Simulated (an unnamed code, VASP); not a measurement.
Two plane-wave programs on CsCuS2

File INCAR:

```
  ALGO = Normal
  EDIFF = 1E-7
  ENCUT = 520
  GGA = PE
  ISIF = 2
  ISMEAR = 0
  LASPH = T
  LCHARG = F
  LREAL = F
  LWAVE = F
  NBANDS = 42
  NELM = 100
  PREC = Accurate
  SIGMA = 0.051
```

Contents of KPOINTS:

```
k-points
0
Gamma
  5 5 6
```

Contents of POSCAR:

```
CsCuS2
1.0
    3.6560974500      5.9090559500      0.0000000000
    3.6560974500     -5.9090559500      0.0000000000
    2.0887515200      0.0000000000     -5.1183432900
Cu Cs S
2 2 4
Direct
    0.0000000000      0.0000000000      0.7500000000
    0.0000000000      0.0000000000      0.2500000000
    0.3540000000      0.6460000000      0.7500000000
    0.6460000000      0.3540000000      0.2500000000
    0.2990000000      0.0790000000      0.9300000000
    0.9210000000      0.7010000000      0.5700000000
    0.7010000000      0.9210000000      0.0700000000
    0.0790000000      0.2990000000      0.4300000000
```

Input for the unnamed code:

```yaml
crystal:
  lattice:
    - [3.65609745, 5.90905595, 0.0]
    - [3.65609745, -5.90905595, 0.0]
    - [2.08875152, 0.0, -5.11834329]
  atoms:
    - { symbol: Cu, position: [0.0, 0.0, 0.75] }
    - { symbol: Cu, position: [0.0, 0.0, 0.25] }
    - { symbol: Cs, position: [0.354, 0.646, 0.75] }
    - { symbol: Cs, position: [0.646, 0.354, 0.25] }
    - { symbol: S, position: [0.299, 0.079, 0.93] }
    - { symbol: S, position: [0.921, 0.701, 0.57] }
    - { symbol: S, position: [0.701, 0.921, 0.07] }
    - { symbol: S, position: [0.079, 0.299, 0.43] }
  symmetry: { tolerance: 0.0003 }
kpoints:
  mp_grid: { grid: [5, 5, 6], shift: [0, 0, 0] }
  band_path:
    path:
      - [0.0, 0.0, 0.0]
      - [0.5, -0.5, 0.0]
      - [0.5, -0.5, -0.5]
      - [0.0, 0.0, -0.5]
      - [0.0, 0.0, 0.0]
      - [0.0, -0.5, -0.5]
      - [0.0, 0.0, 0.0]
      - [0.0, -0.5, 0.0]
    npoints: 8
magnetization:
  spin_polarized: false
scf:
  occupations: { method: gaussian, width: 0.051 }
  lower_state_search: "off"
  max_iter: 200
hamiltonian:
  pseudopotentials: { kind: paw }
  xc: pbe
basis:
  ecutwfc: 420
  fft_grid_basis: typed
output:
  forces: true
  stress: true
  eigenvalues: true
  bader: true
  populations: true
  elf: true
  write_potential: true
  volumetric_format: npy
  dos:
    e_range: [-12, 8]
    de: 0.05
    projected: { site_lists: { Cs: [Cs], Cu: [Cu], S: [S] } }
checkpoint:
  read: saved_state
```

Alike in both runs: task single point; functional PBE; k mesh 5 × 5 × 6; occupations gaussian, width 0.051 eV; no spin polarisation.

|  | VASP | unnamed code |
| --- | --- | --- |
| version | VASP 6.6.1 | unnamed code |
| potentials or method | VASP PAW PBE potentials, release 64 (Cu, Cs_sv, S) | PAW plane waves |
| plane-wave cutoff (eV) | 520 | 420 |
| valence electrons in the cell | 64 | 80 |

```csv
,VASP,unnamed code,unnamed code less VASP
pressure (GPa),0.1,0.0,-0.08
"traceless stress, the component that is largest in VASP (GPa)",1.68,1.69,+0.011
rms of the force components (eV/Å),0.320,0.326,+0.0066
```

Atom by atom the forces differ by 0.009 eV/Å (rms over components). The functional is the same, so the differences come from potentials, cutoffs and numerics. VASP's potentials hold 64 valence electrons a cell and the unnamed code's 80, so a difference there can come from the potentials and not from the codes.

Spin-orbit coupling is off throughout.
